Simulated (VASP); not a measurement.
# NaCl (Fm-3m) in VASP: single point with r2SCAN

Aim: the single point of NaCl with r2SCAN.

Program: VASP 6.6.1. These are calculated values, not measurements. Logs are shortened: lines on timing, memory, paths and dates and some standing lists are left out, and cuts for length are marked.

### Step 1. The cell of the first run

The structure is cubic, space group Fm-3m (No. 225). The conventional cell has a = 5.898 Å, b = 5.898 Å, c = 5.898 Å, α = 90.00°, β = 90.00°, γ = 90.00°. Na (site symmetry m-3m) has 6 Cl at 2.95 Å within 3.9 Å. Within 3.9 Å of Cl (site symmetry m-3m) lie 6 Na at 2.95 Å.

### Step 2. Single point, r2SCAN

POSCAR reads:

```
NaCl
1.0
    0.0000000000      2.9491470000      2.9491470000
    2.9491470000      0.0000000000      2.9491470000
    2.9491470000      2.9491470000      0.0000000000
Na Cl
1 1
Direct
    0.0000000000      0.0000000000      0.0000000000
    0.5000000000      0.5000000000      0.5000000000
```

INCAR.step1 reads:

```
SYSTEM = NaCl
  ALGO = Normal
  EDIFF = 1E-5
  ENCUT = 550
  GGA = PE
  GGA_COMPAT = .FALSE.
  ISMEAR = 0
  LASPH = .TRUE.
  LCHARG = .FALSE.
  LREAL = .FALSE.
  LWAVE = .TRUE.
  NBANDS = 14
  NELM = 120
  PREC = Accurate
  SIGMA = 0.0299
```

INCAR.step2 reads:

```
SYSTEM = NaCl
  ALGO = Normal
  EDIFF = 1E-6
  ENCUT = 550
  GGA_COMPAT = .FALSE.
  ISIF = 2
  ISMEAR = 0
  ISTART = 1
  LASPH = .TRUE.
  LCHARG = .TRUE.
  LELF = .TRUE.
  LMIXTAU = .TRUE.
  LREAL = .FALSE.
  LVHAR = .TRUE.
  LWAVE = .FALSE.
  METAGGA = R2SCAN
  NBANDS = 14
  NELM = 120
  PREC = Accurate
  SIGMA = 0.0299
```

KPOINTS reads:

```
k-points
0
G
  5 5 5
  0 0 0
```

Potentials or basis: VASP PAW PBE potentials, release 64 (Na_pv, Cl).

Run with:

```
cat potpaw_PBE.64/Na_pv/POTCAR potpaw_PBE.64/Cl/POTCAR > POTCAR
cp INCAR.step1 INCAR
mpirun -np 1 vasp_std > vasp.out
cp INCAR.step2 INCAR
mpirun -np 1 vasp_std > vasp.out
```

OUTCAR:

```text
SYSTEM = NaCl
   EDIFF = 1E-6
   ENCUT = 550
   ISIF = 2
   ISMEAR = 0
   ISTART = 1
   LASPH = .TRUE.
   LREAL = .FALSE.
   METAGGA = R2SCAN
   NELM = 120
   PREC = Accurate

 ion  position               nearest neighbor table
   1  0.000  0.000  0.000-
   2  0.500  0.500  0.500-

  LATTYP: Found a face centered cubic cell.
 ALAT       =     5.8982940000

  Lattice vectors:

 A1 = (   0.0000000000,   2.9491470000,   2.9491470000)
 A2 = (   2.9491470000,   0.0000000000,   2.9491470000)
 A3 = (   2.9491470000,   2.9491470000,   0.0000000000)

Analysis of symmetry for initial positions (statically):
=====================================================================
 Subroutine PRICEL returns:
 Original cell was already a primitive cell.

 Routine SETGRP: Setting up the symmetry group for a
 face centered cubic supercell.

 Subroutine GETGRP returns: Found 48 space group operations
 (whereof 48 operations were pure point group operations)
 out of a pool of 48 trial point group operations.

The static configuration has the point symmetry O_h .

Analysis of symmetry for dynamics (positions and initial velocities):
=====================================================================
 Subroutine PRICEL returns:
 Original cell was already a primitive cell.

 Routine SETGRP: Setting up the symmetry group for a
 face centered cubic supercell.

 Subroutine GETGRP returns: Found 48 space group operations
 (whereof 48 operations were pure point group operations)
 out of a pool of 48 trial point group operations.

The dynamic configuration has the point symmetry O_h .

 Subroutine INISYM returns: Found 48 space group operations
 (whereof 48 operations are pure point group operations),
 and found     1 'primitive' translations

----------------------------------------------------------------------------------------

                                     Primitive cell

  volume of cell :      51.3002

  direct lattice vectors                    reciprocal lattice vectors
     0.000000000  2.949147000  2.949147000    -0.169540549  0.169540549  0.169540549
     2.949147000  0.000000000  2.949147000     0.169540549 -0.169540549  0.169540549
     2.949147000  2.949147000  0.000000000     0.169540549  0.169540549 -0.169540549

  length of vectors
     4.170723685  4.170723685  4.170723685     0.293652844  0.293652844  0.293652844

  position of ions in fractional coordinates (direct lattice)
     0.000000000  0.000000000  0.000000000
     0.500000000  0.500000000  0.500000000

  ion indices of the primitive-cell ions
   primitive index   ion index
                 1           1
                 2           2

----------------------------------------------------------------------------------------

 KPOINTS: k-points

Automatic generation of k-mesh.
 Grid dimensions read from file:
 generate k-points for:    5    5    5

 Generating k-lattice:

  Cartesian coordinates                     Fractional coordinates (reciprocal lattice)
    -0.033908110  0.033908110  0.033908110     0.200000000  0.000000000  0.000000000
     0.033908110 -0.033908110  0.033908110     0.000000000  0.200000000  0.000000000
     0.033908110  0.033908110 -0.033908110     0.000000000  0.000000000  0.200000000

  Length of vectors
     0.058730569  0.058730569  0.058730569

  Shift w.r.t. Gamma in fractional coordinates (k-lattice)
     0.000000000  0.000000000  0.000000000

 Subroutine IBZKPT returns following result:
 ===========================================

 Found     10 irreducible k-points:

 Following reciprocal coordinates:
            Coordinates               Weight
  0.000000  0.000000  0.000000      1.000000
  0.200000  0.000000  0.000000      8.000000
  0.400000  0.000000  0.000000      8.000000
  0.200000  0.200000  0.000000      6.000000
  0.400000  0.200000  0.000000     24.000000
 -0.400000  0.200000  0.000000     24.000000
 -0.200000  0.200000  0.000000     12.000000
  0.400000  0.400000  0.000000      6.000000
 -0.400000  0.400000  0.000000     12.000000
 -0.400000  0.400000  0.200000     24.000000
   k-points           NKPTS =     10   k-points in BZ     NKDIM =     10   number of bands    NBANDS=     14
   number of dos      NEDOS =    301   number of ions     NIONS =      2
   total plane-waves  NPLWV =  32768
   dimension x,y,z NGX =    32 NGY =   32 NGZ =   32
   dimension x,y,z NGXF=    64 NGYF=   64 NGZF=   64
   ions per type =               1   1
   NGX,Y,Z   is equivalent  to a cutoff of  12.76, 12.76, 12.76 a.u.
   NGXF,Y,Z  is equivalent  to a cutoff of  25.51, 25.51, 25.51 a.u.
 SYSTEM =  NaCl
   PREC   = accura    normal or accurate (medium, high low for compatibility)
   ISTART =      1    job   : 0-new  1-cont  2-samecut
   ICHARG =      0    charge: 1-file 2-atom 10-const
   ISPIN  =      1    spin polarized calculation?
   LNONCOLLINEAR =      F non collinear calculations
   LSORBIT =      F    spin-orbit coupling
   LASPH  =      T    aspherical Exc in radial PAW
   ENCUT  =  550.0 eV  40.42 Ry    6.36 a.u.   7.98  7.98  7.98*2*pi/ulx,y,z
   NELM   =    120;   NELMIN=  2; NELMDL=  0     # of ELM steps
   EDIFF  = 0.1E-05   stopping-criterion for ELM
   LREAL  =      F    real-space projection
[... 7 lines left out ...]
   TEBEG  =    0.0;   TEEND  =   0.0 temperature during run
   PSTRESS=    0.0 pullay stress
   NELECT =      14.0000    total number of electrons
   NUPDOWN=      -1.0000    fix difference up-down
   EMIN   =  10.00;   EMAX   =-10.00  energy-range for DOS
   EFERMI =   0.00;   METHOD = LEGACY
   ISMEAR =     0;   SIGMA  =   0.03  broadening in eV -4-tet -1-fermi 0-gaus
   EFERMI_NEDOS =   21; number of points for ismear=-14 and -15
   IALGO  =     38    algorithm
   IMIX   =      4    mixing-type and parameters
     AMIX     =   0.40;   BMIX     =  1.00
     AMIX_MAG =   1.60;   BMIX_MAG =  1.00
  volume/ion in A,a.u.               =      25.65       173.10
  Fermi-wavevector in a.u.,A,eV,Ry     =   1.061886  2.006673 15.341945  1.127601
  Thomas-Fermi vector in A             =   2.197317
   LORBIT       =      0    0 simple, 1 ext, 2 COOP (PROOUT), +10 PAW based schemes
   METAGGA = R2SCAN    functional components
   LHFCALC =     F    Hartree Fock is set to
   AEXX    =    0.0000 exact exchange contribution
   IVDW    =     0    specifies the selected vdW correction
   LEPSILON=     F    determine dielectric tensor
   LRPA    =     F    only Hartree local field effects (RPA)
 non-spin polarized calculation
 Gauss-broadening in eV      SIGMA  =   0.03
  energy-cutoff  :      550.00
  volume of cell :       51.30
 maximum number of plane-waves:      1524
   NGX = 15   NGY = 15   NGZ = 15

 number of electron      14.0000011 magnetization

 Free energy of the ion-electron system (eV)
  ---------------------------------------------------
  ext. energy  EPLUGINS =         0.00000000
  ---------------------------------------------------
  free energy    TOTEN  =       -13.70676139 eV

  energy without entropy =      -13.70676139  energy(sigma->0) =      -13.70676139

 E-fermi :  -1.6535     XC(G=0):  -8.0317

 val. band max:       -1.8617123888   @ k =   0.0000   0.0000   0.0000
 cond. band min:       3.5526977283   @ k =   0.0000   0.0000   0.0000
 fundamental gap:      5.4144101171
 Fermi energy:        -1.6535031524

 k-point     1 :       0.0000    0.0000    0.0000
  band No.  band energies     occupation
      1     -23.6648      2.00000
      2     -23.6648      2.00000
      3     -23.6648      2.00000
      4     -14.8146      2.00000
      5      -1.8617      2.00000
      6      -1.8617      2.00000
      7      -1.8617      2.00000
      8       3.5527      0.00000
      9       9.7378      0.00000
     10       9.7378      0.00000
     11       9.7378      0.00000
     12      11.8305      0.00000
     13      11.8305      0.00000
     14      13.1196      0.00000

 k-point     2 :       0.2000    0.0000    0.0000
  band No.  band energies     occupation
      1     -23.6699      2.00000
      2     -23.6652      2.00000
      3     -23.6652      2.00000
      4     -14.7385      2.00000
      5      -2.4921      2.00000
      6      -1.9366      2.00000
      7      -1.9366      2.00000
      8       4.5341      0.00000
      9       8.7120      0.00000
     10      10.0218      0.00000
     11      10.0218      0.00000
     12      11.5156      0.00000
     13      11.5156      0.00000
     14      14.0130      0.00000

 k-point     3 :       0.4000    0.0000    0.0000
  band No.  band energies     occupation
      1     -23.6780      2.00000
      2     -23.6658      2.00000
      3     -23.6658      2.00000
      4     -14.6108      2.00000
      5      -3.2897      2.00000
      6      -2.0524      2.00000
      7      -2.0524      2.00000
      8       5.7042      0.00000
      9       8.5173      0.00000
     10       9.6534      0.00000
     11       9.6534      0.00000
     12      13.2456      0.00000
     13      13.3351      0.00000
     14      13.3351      0.00000
[... 86 lines left out ...]
 k-point     9 :      -0.4000    0.4000    0.0000
  band No.  band energies     occupation
      1     -23.6739      2.00000
      2     -23.6713      2.00000
      3     -23.6682      2.00000
      4     -14.5442      2.00000
      5      -3.0750      2.00000
      6      -2.6354      2.00000
      7      -2.2916      2.00000
      8       6.6798      0.00000
      9       7.3128      0.00000
     10       8.9670      0.00000
     11      11.5030      0.00000
     12      11.8184      0.00000
     13      14.3913      0.00000
     14      15.5768      0.00000

 k-point    10 :      -0.4000    0.4000    0.2000
  band No.  band energies     occupation
      1     -23.6741      2.00000
      2     -23.6706      2.00000
      3     -23.6683      2.00000
      4     -14.5538      2.00000
      5      -3.0078      2.00000
      6      -2.6289      2.00000
      7      -2.3232      2.00000
      8       7.2294      0.00000
      9       7.8006      0.00000
     10       8.0720      0.00000
     11      10.4333      0.00000
     12      12.8419      0.00000
     13      13.4857      0.00000
     14      15.2970      0.00000

------------------------ aborting loop because EDIFF is reached ----------------------------------------

  FORCE on cell =-STRESS in cart. coord.  units (eV):
  Direction    XX          YY          ZZ          XY          YZ          ZX
  --------------------------------------------------------------------------------------
  -------------------------------------------------------------------------------------
  Total       -0.9898543     -0.9898543     -0.9898543      0.0000000      0.0000000      0.0000000
  in kB      -30.9145259    -30.9145259    -30.9145259      0.0000000      0.0000000      0.0000000
  external PRESSURE =     -30.9145259 kB  Pullay stress =       0.0000000 kB

 VOLUME and BASIS-vectors are now :
 -----------------------------------------------------------------------------
  energy-cutoff  :      550.00
  volume of cell :       51.30
      direct lattice vectors                 reciprocal lattice vectors
     0.000000000  2.949147000  2.949147000    -0.169540549  0.169540549  0.169540549
     2.949147000  0.000000000  2.949147000     0.169540549 -0.169540549  0.169540549
     2.949147000  2.949147000  0.000000000     0.169540549  0.169540549 -0.169540549

 POSITION                                       TOTAL-FORCE (eV/Angst)
 -----------------------------------------------------------------------------------
      0.00000      0.00000      0.00000        -0.000000     -0.000000     -0.000000
      2.94915      2.94915      2.94915         0.000000      0.000000      0.000000
 -----------------------------------------------------------------------------------
    total drift:                                0.000000     -0.000000     -0.000000

  FREE ENERGIE OF THE ION-ELECTRON SYSTEM (eV)
  ---------------------------------------------------
  free  energy   TOTEN  =       -13.7067613850 eV

  energy  without entropy=      -13.7067613850  energy(sigma->0) =      -13.70676139
```

It took 28 s on 1 thread of Intel Xeon 8481C, shared host; peak memory 0.18 GiB.

Results:

| Property | Result |
| --- | --- |
| Free energy | -13.7068 eV |
| Pressure | -3.1 GPa |
| Band gap on the k mesh | 5.41 eV |

Levels at points of the mesh, in eV from the valence-band top:
```csv
k point,band 4,band 5,band 6,band 7,band 8,band 9,band 10,band 11
"(0.00, 0.00, 0.00)",-12.95,0.00,0.00,0.00,5.41,11.60,11.60,11.60
```

Caveat: the cell stands under tension; the PAW data sets were made with another functional, which shifts forces and pressure a little.
